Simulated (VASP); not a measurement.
Set up this calculation in VASP 6.6.1, as the native input.

- Task: single point
- Functional: HSE06
- Potentials or basis: VASP PAW PBE potentials, release 64 (Sr_sv, O, Ti_sv)
- Cutoff: 520 eV
- k mesh: 4 × 4 × 4
- Occupations: gaussian, width 0.01 eV
- Spin: no spin polarisation
- Dipole correction: no
- Grid for exact exchange (PRECFOCK): Normal
- Further INCAR settings: ALGO = Normal; EDIFF = 1e-06; NBANDS = 28
- Share of exact exchange: 0.25
- Screening parameter: 0.2079 1/Å

The system is SrTiO3.

```
CELL_PARAMETERS angstrom
3.89142 0.00000 0.00000
0.00000 3.89142 0.00000
0.00000 0.00000 3.89142
ATOMIC_POSITIONS crystal
Sr 0.00000 0.00000 0.00000
O 0.50000 0.50000 0.00000
O 0.00000 0.50000 0.50000
O 0.50000 0.00000 0.50000
Ti 0.50000 0.50000 0.50000
```

One way to write it, as run:

POSCAR

```
SrTiO3
1.0
    3.8914158879      0.0000000000      0.0000000000
    0.0000000000      3.8914158879      0.0000000000
    0.0000000000      0.0000000000      3.8914158879
Sr O Ti
1 3 1
Direct
    0.0000000000      0.0000000000      0.0000000000
    0.5000000000      0.5000000000      0.0000000000
    0.0000000000      0.5000000000      0.5000000000
    0.5000000000      0.0000000000      0.5000000000
    0.5000000000      0.5000000000      0.5000000000
```

INCAR.step1

```
SYSTEM = SrTiO3
PREC = Accurate ; ENCUT = 520
EDIFF = 1E-5 ; ISMEAR = 0
SIGMA = 0.01 ; LREAL = .False.
LASPH = .True. ; NELM = 120
ALGO = Normal ; ISIF = 2
LWAVE = .True. ; GGA = PE
NBANDS = 28 ; GGA_COMPAT = .False.
```

INCAR.step2

```
SYSTEM = SrTiO3
PREC = Accurate ; ENCUT = 520
EDIFF = 1E-6 ; ISMEAR = 0
SIGMA = 0.01 ; LREAL = .False.
LASPH = .True. ; NELM = 120
ALGO = Normal ; ISIF = 2
LWAVE = .False. ; LCHARG = .True.
GGA = PE ; LHFCALC = .True.
HFSCREEN = 0.2079 ; PRECFOCK = Normal
LELF = .True. ; LVHAR = .True.
ISTART = 1 ; NBANDS = 28
GGA_COMPAT = .False.
```

KPOINTS

```
regular mesh
0
Gamma
  4 4 4
  0 0 0
```

Potentials or basis: VASP PAW PBE potentials, release 64 (Sr_sv, O, Ti_sv).

Command:

```console
$ cat potpaw_PBE.64/Sr_sv/POTCAR potpaw_PBE.64/O/POTCAR potpaw_PBE.64/Ti_sv/POTCAR > POTCAR
$ cp INCAR.step1 INCAR
$ mpirun -np 1 vasp_std > vasp.out
$ cp INCAR.step2 INCAR
$ mpirun -np 1 vasp_std > vasp.out
```

It gave:

| Property | Result |
| --- | --- |
| Pressure | 1.2 GPa |
| Band gap on the k mesh | 3.31 eV (least direct gap 3.69 eV) |

Caveat: the PAW data sets were made with another functional, which shifts forces and pressure a little.

Wall time 87 min on 1 thread of Intel Xeon 8259CL, with other jobs on the host, peak memory 0.31 GiB.
